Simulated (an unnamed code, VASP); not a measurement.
**I in VASP and in the unnamed code**

File INCAR:

```
AGGAC = 1.0
AGGAX = 1.0
ALDAC = 0.0
ALDAX = 1.0
ALGO = Normal
EDIFF = 1E-6
EDIFFG = -0.01
ENCUT = 600
GGA = B5
IBRION = 2
ISIF = 3
ISMEAR = -1
LASPH = T
LCHARG = F
LREAL = F
LWAVE = F
NELM = 80
NSW = 80
PREC = Accurate
SIGMA = 0.05
```

KPOINTS

```
k-points
0
Gamma
  5 5 2
```

File POSCAR:

```
I
1.0
    3.5794500000     -2.3457500000      0.0000000000
    3.5794500000      2.3457500000      0.0000000000
    0.0000000000      0.0000000000      9.8014000000
I
4
Direct
    0.8460000000      0.1540000000      0.1174200000
    0.6540000000      0.3460000000      0.6174200000
    0.1540000000      0.8460000000      0.8825800000
    0.3460000000      0.6540000000      0.3825800000
```

Input for the unnamed code:

```yaml
crystal:
  lattice:
    - [3.57945, -2.34575, 0.0]
    - [3.57945, 2.34575, 0.0]
    - [0.0, 0.0, 9.8014]
  atoms:
    - { symbol: I, position: [0.846, 0.154, 0.11742] }
    - { symbol: I, position: [0.654, 0.346, 0.61742] }
    - { symbol: I, position: [0.154, 0.846, 0.88258] }
    - { symbol: I, position: [0.346, 0.654, 0.38258] }
hamiltonian:
  xc: blyp
  pseudopotentials:
    kind: paw
    paw:
      I: "pseudopotentials/I.paw"
basis:
  ecutwfc: 420
  fft_grid_basis: typed
kpoints:
  mp_grid: { grid: [5, 5, 2], shift: [0, 0, 0] }
magnetization:
  spin_polarized: false
scf:
  occupations: { method: fermi_dirac, width: 0.05 }
relax:
  max_steps: 60
  f_tol: 0.01
  cell: {}
```

Alike in both runs: task relaxation of cell and atoms; functional BLYP; k mesh 5 × 5 × 2; occupations fermi-dirac, width 0.05 eV; no spin polarisation.

```csv
,VASP,unnamed code
version,VASP 6.6.1,unnamed code
potentials or method,"VASP PAW PBE potentials, release 64 (I), cutoff 600 eV","plane waves (420 eV) with PAW, scalar-relativistic"
valence electrons in the cell,28,68
```

```tsv
	VASP	unnamed code	unnamed code less VASP
relaxed volume (Å³/atom)	76.95	80.89	+3.939
relaxed length of the cell vector where the two differ most in proportion (Å)	6.630	6.944	+0.3138
```

VASP's potentials were made for PBE, not for BLYP. One of these differences is far larger than is usual between the two programs; its cause wasn't traced. VASP's potentials hold 28 valence electrons a cell and the unnamed code's 68, so a difference there can come from the potentials and not from the codes.

Spin-orbit coupling is off throughout. Noted on VASP's run: the volume moved by over 15 %.
